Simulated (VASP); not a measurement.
# IrC (zincblende type) (F-43m) in VASP: further runs

Runs on IrC (zincblende type). Level: LDA. Tasks: single point.

All numbers are computed with VASP 6.6.1; they aren't measurements. Logs are shortened: lines on timing, memory, paths and dates and some standing lists are left out, and cuts for length are marked.

## (1) The cell of the first run

The structure is cubic, space group F-43m (No. 216). Conventional cell: a = 4.532 Å, b = 4.532 Å, c = 4.532 Å, α = 90.00°, β = 90.00°, γ = 90.00°. Ir (site symmetry -43m) has 4 C at 1.96 Å within 2.6 Å. C (site symmetry -43m) has 4 Ir at 1.96 Å within 2.6 Å.

## (2) Single point, LDA

File INCAR:

```
PREC = Accurate
ENCUT = 600
EDIFF = 1E-6
ISMEAR = -1
SIGMA = 0.1
LREAL = F
LASPH = T
NELM = 120
ALGO = Normal
ISIF = 2
LWAVE = F
LCHARG = T
GGA = CA
LELF = T
LVHAR = T
NBANDS = 14
GGA_COMPAT = F
```

File KPOINTS:

```
regular mesh
0
Gamma
  14 14 14
```

File POSCAR:

```
IrC
1.0
    0.0000000000      2.2662107980      2.2662107980
    2.2662107980      0.0000000000      2.2662107980
    2.2662107980      2.2662107980      0.0000000000
Ir C
1 1
Direct
    0.0000000000      0.0000000000      0.0000000000
    0.2500000000      0.2500000000      0.2500000000
```

Potentials or basis: VASP PAW LDA potentials, release 64 (Ir, C).

Command:

```sh
$ cat potpaw_LDA.64/Ir/POTCAR potpaw_LDA.64/C/POTCAR > POTCAR
$ mpirun -np 1 vasp_std > vasp.out
```

OUTCAR:

```text
PREC = Accurate
   ENCUT = 600
   EDIFF = 1E-6
   ISMEAR = -1
   LREAL = F
   LASPH = T
   NELM = 120
   ISIF = 2
   GGA = CA

 ion  position               nearest neighbor table
   1  0.000  0.000  0.000-   2 1.96   2 1.96   2 1.96   2 1.96
   2  0.250  0.250  0.250-   1 1.96   1 1.96   1 1.96   1 1.96

  LATTYP: Found a face centered cubic cell.
 ALAT       =     4.5324215960

  Lattice vectors:

 A1 = (   0.0000000000,   2.2662107980,   2.2662107980)
 A2 = (   2.2662107980,   0.0000000000,   2.2662107980)
 A3 = (   2.2662107980,   2.2662107980,   0.0000000000)

Analysis of symmetry for initial positions (statically):
=====================================================================
 Subroutine PRICEL returns:
 Original cell was already a primitive cell.

 Routine SETGRP: Setting up the symmetry group for a
 face centered cubic supercell.

 Subroutine GETGRP returns: Found 24 space group operations
 (whereof 24 operations were pure point group operations)
 out of a pool of 48 trial point group operations.

The static configuration has the point symmetry T_d .

Analysis of symmetry for dynamics (positions and initial velocities):
=====================================================================
 Subroutine PRICEL returns:
 Original cell was already a primitive cell.

 Routine SETGRP: Setting up the symmetry group for a
 face centered cubic supercell.

 Subroutine GETGRP returns: Found 24 space group operations
 (whereof 24 operations were pure point group operations)
 out of a pool of 48 trial point group operations.

The dynamic configuration has the point symmetry T_d .

 Subroutine INISYM returns: Found 24 space group operations
 (whereof 24 operations are pure point group operations),
 and found     1 'primitive' translations

----------------------------------------------------------------------------------------

                                     Primitive cell

  volume of cell :      23.2772

  direct lattice vectors                    reciprocal lattice vectors
     0.000000000  2.266210798  2.266210798    -0.220632609  0.220632609  0.220632609
     2.266210798  0.000000000  2.266210798     0.220632609 -0.220632609  0.220632609
     2.266210798  2.266210798  0.000000000     0.220632609  0.220632609 -0.220632609

  length of vectors
     3.204906046  3.204906046  3.204906046     0.382146888  0.382146888  0.382146888

  position of ions in fractional coordinates (direct lattice)
[... 88 lines left out ...]
   TEBEG  =    0.0;   TEEND  =   0.0 temperature during run
   PSTRESS=    0.0 pullay stress
   NELECT =      13.0000    total number of electrons
   NUPDOWN=      -1.0000    fix difference up-down
   EMIN   =  10.00;   EMAX   =-10.00  energy-range for DOS
   EFERMI =   0.00;   METHOD = LEGACY
   ISMEAR =    -1;   SIGMA  =   0.10  broadening in eV -4-tet -1-fermi 0-gaus
   EFERMI_NEDOS =   21; number of points for ismear=-14 and -15
   IALGO  =     38    algorithm
   IMIX   =      4    mixing-type and parameters
     AMIX     =   0.40;   BMIX     =  1.00
     AMIX_MAG =   1.60;   BMIX_MAG =  1.00
  volume/ion in A,a.u.               =      11.64        78.54
  Fermi-wavevector in a.u.,A,eV,Ry     =   1.348173  2.547678 24.729549  1.817571
  Thomas-Fermi vector in A             =   2.475864
   LORBIT       =      0    0 simple, 1 ext, 2 COOP (PROOUT), +10 PAW based schemes
   GGA     = CA    functional components
   LHFCALC =     F    Hartree Fock is set to
   AEXX    =    0.0000 exact exchange contribution
   IVDW    =     0    specifies the selected vdW correction
   LEPSILON=     F    determine dielectric tensor
   LRPA    =     F    only Hartree local field effects (RPA)
 non-spin polarized calculation
  energy-cutoff  :      600.00
  volume of cell :       23.28
 maximum number of plane-waves:       793
 NGX is ok and might be reduce to    28

 number of electron      13.0000000 magnetization

 Free energy of the ion-electron system (eV)
  ---------------------------------------------------
  ext. energy  EPLUGINS =         0.00000000
  ---------------------------------------------------
  free energy    TOTEN  =       -19.30957281 eV

  energy without entropy =      -19.28952067  energy(sigma->0) =      -19.29954674

 E-fermi :   8.1928     XC(G=0): -12.8660

 val. band max:        8.1669255647   @ k =  -0.3571   0.2143   0.0000
 cond. band min:       8.2060721922   @ k =  -0.3571   0.3571   0.0000
 fundamental gap:      0.0391466275
 Fermi energy:         8.1928469272

 k-point     1 :       0.0000    0.0000    0.0000
  band No.  band energies     occupation
      1      -6.4211      2.00000
      2       1.0236      2.00000
      3       1.0236      2.00000
      4       1.0236      2.00000
      5       5.6465      2.00000
      6       5.6465      2.00000
      7      11.8961      0.00000
      8      14.7478      0.00000
      9      14.7478      0.00000
     10      14.7478      0.00000
     11      22.2440      0.00000
     12      22.2440      0.00000
     13      22.2440      0.00000
     14      25.9898      0.00000
[... 377 lines left out ...]
      1      -5.1849      2.00000
      2       0.4276      2.00000
      3       1.7493      2.00000
      4       1.8093      2.00000
      5       4.8970      2.00000
      6       6.0470      2.00000
      7      11.4653      0.00000
      8      12.9707      0.00000
      9      13.8747      0.00000
     10      14.8847      0.00000
     11      18.8452      0.00000
     12      22.4363      0.00000
     13      22.5480      0.00000
     14      26.1552      0.00000

 [... further k-points ...]

------------------------ aborting loop because EDIFF is reached ----------------------------------------

  FORCE on cell =-STRESS in cart. coord.  units (eV):
  Direction    XX          YY          ZZ          XY          YZ          ZX
  --------------------------------------------------------------------------------------
  -------------------------------------------------------------------------------------
  Total        1.2140449      1.2140449      1.2140449      0.0000000     -0.0000000      0.0000000
  in kB       83.5630759     83.5630759     83.5630759      0.0000000     -0.0000000      0.0000000
  external PRESSURE =      83.5630759 kB  Pullay stress =       0.0000000 kB

 VOLUME and BASIS-vectors are now :
 -----------------------------------------------------------------------------
  energy-cutoff  :      600.00
  volume of cell :       23.28
      direct lattice vectors                 reciprocal lattice vectors
     0.000000000  2.266210798  2.266210798    -0.220632609  0.220632609  0.220632609
     2.266210798  0.000000000  2.266210798     0.220632609 -0.220632609  0.220632609
     2.266210798  2.266210798  0.000000000     0.220632609  0.220632609 -0.220632609

 POSITION                                       TOTAL-FORCE (eV/Angst)
 -----------------------------------------------------------------------------------
      0.00000      0.00000      0.00000        -0.000000     -0.000000     -0.000000
      1.13311      1.13311      1.13311         0.000000      0.000000      0.000000
 -----------------------------------------------------------------------------------
    total drift:                                0.000000      0.000000      0.000000

  FREE ENERGIE OF THE ION-ELECTRON SYSTEM (eV)
  ---------------------------------------------------
  free  energy   TOTEN  =       -19.3095728068 eV

  energy  without entropy=      -19.2895206660  energy(sigma->0) =      -19.29954674
```

stdout:

```text
POSCAR found type information on POSCAR IrC
 POSCAR found :  2 types and       2 ions
 scaLAPACK will be used
 LDA part: xc-table for (Slater(with rela. corr.)+CA(PZ))
 , standard interpolation
 POSCAR, INCAR and KPOINTS ok, starting setup
 FFT: planning ... GRIDC
 FFT: planning ... GRID_SOFT
 FFT: planning ... GRID
 WAVECAR not read
 entering main loop
```

It took 36 s on 1 thread of Intel Xeon 8481C, shared host; peak memory 0.18 GiB.

Results:

```
Free energy            : -19.3096 eV
Pressure               : 8.4 GPa
Band gap on the k mesh : zero (an odd number of electrons rules out a gap without spin polarisation)
```

Levels at points of the mesh, in eV from the Fermi level:
| k point | band 3 | band 4 | band 5 | band 6 | band 7 | band 8 | band 9 | band 10 |
| --- | --- | --- | --- | --- | --- | --- | --- | --- |
| (0.00, 0.00, 0.00) | -7.17 | -7.17 | -2.55 | -2.55 | 3.70 | 6.55 | 6.55 | 6.55 |
| (0.50, 0.00, 0.00) | -6.45 | -6.45 | -1.88 | -1.88 | -0.97 | 3.85 | 3.85 | 6.70 |
| (0.50, 0.50, 0.00) | -4.10 | -4.10 | -3.39 | -1.35 | -0.13 | 0.67 | 0.67 | 11.24 |

Caveat: the cell stands under pressure; spin-orbit coupling is left out, which moves the levels of the heavy elements; an odd number of electrons without spin polarisation forces a metal; a magnetic or distorted state may lie lower.

## (3) Single point, LDA

File INCAR:

```
  PREC = Accurate
  ENCUT = 600
  EDIFF = 1E-6
  ISMEAR = -1
  SIGMA = 0.1
  LREAL = False
  LASPH = True
  NELM = 120
  ALGO = Normal
  ISIF = 2
  LWAVE = False
  LCHARG = True
  LELF = True
  LVHAR = True
  NBANDS = 14
  GGA_COMPAT = False
```

File KPOINTS:

```
Automatic mesh
0
Gamma
  14 14 14
```

POSCAR is that of step 2.

Potentials or basis: VASP PAW LDA potentials, release 64 (Ir, C).

Command:

```sh
$ cat potpaw_LDA.64/Ir/POTCAR potpaw_LDA.64/C/POTCAR > POTCAR
$ mpirun -np 1 vasp_std > vasp.out
```

Wall time 34 s (1 thread of Intel Xeon (Emerald Rapids), shared host); peak memory 0.18 GiB.

Results (log left out):

```
Free energy            : -19.3096 eV
Pressure               : 8.4 GPa
Band gap on the k mesh : zero (an odd number of electrons rules out a gap without spin polarisation)
```

Levels at points of the mesh, in eV from the Fermi level:
| k point | band 2 | band 3 | band 4 | band 5 | band 6 | band 7 | band 8 | band 9 | band 10 | band 11 |
| --- | --- | --- | --- | --- | --- | --- | --- | --- | --- | --- |
| (0.00, 0.00, 0.00) | -7.17 | -7.17 | -7.17 | -2.55 | -2.55 | 3.70 | 6.55 | 6.55 | 6.55 | 14.05 |
| (0.50, 0.00, 0.00) | -6.51 | -6.45 | -6.45 | -1.88 | -1.88 | -0.97 | 3.85 | 3.85 | 6.70 | 11.22 |
| (0.50, 0.50, 0.00) | -8.47 | -4.10 | -4.10 | -3.39 | -1.35 | -0.13 | 0.67 | 0.67 | 11.24 | 12.59 |

Caveat: the cell stands under pressure; spin-orbit coupling is left out, which moves the levels of the heavy elements; an odd number of electrons without spin polarisation forces a metal; a magnetic or distorted state may lie lower.

The gap in the log of VASP goes by the Fermi energy; the results here count the filled bands.